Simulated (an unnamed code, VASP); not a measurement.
Two plane-wave programs on Cu

```xyz
2
Lattice="-2.0349 2.0349 1.0829 2.0349 -2.0349 1.0829 2.0349 2.0349 -1.0829" Properties=species:S:1:pos:R:3 pbc="T T T"
Cu    0.0000   -1.0174   -0.2707
Cu    0.0000    1.0174    0.2707
```

Change from the starting cell: volume scaled by 0.68, PAW files.

Alike in both runs: task single point; functional PBE; k mesh 17 × 17 × 17; occupations fermi-dirac, width 0.05 eV; no spin polarisation.

|  | VASP | unnamed code |
| --- | --- | --- |
| version | VASP 6.6.1 | unnamed code |
| potentials or method | VASP PAW PBE potentials, release 64 (Cu_sv_GW) | PAW with the unnamed code's default frozen-core files, scalar-relativistic |
| plane-wave cutoff (eV) | 820 | 420 |
| valence electrons in the cell | 38 | 38 |

```tsv
	VASP	unnamed code	unnamed code less VASP
pressure (GPa)	112.6	114.4	+1.75
traceless stress, the component that is largest in VASP (GPa)	0.01	0.06	+0.046
```

Both programs put the cell under a high pressure, so it lies far from rest at this level.

Noted on VASP's run: the cell as given lies far from equilibrium.

Run times:

|  | VASP | unnamed code |
| --- | --- | --- |
| wall time | not given | 4.7 s |
| run on | 1 core | 1 thread |
| processor | Intel Xeon 6975P-C (Granite Rapids) | Intel Xeon 6975P-C (Granite Rapids) |
| launch command | `mpirun -np 1 vasp_std > vasp.out` | `dft run input.yaml --threads 1 --pin off --max-ram 2048MiB --backend cpu --events-out ev --progress --plain --runs-dir out` |

Each time is that of a single run on a host shared with other jobs, which can slow it. A run may also have computed things that aren't shown. The unnamed code was a development build. These times show the scale of the cost.
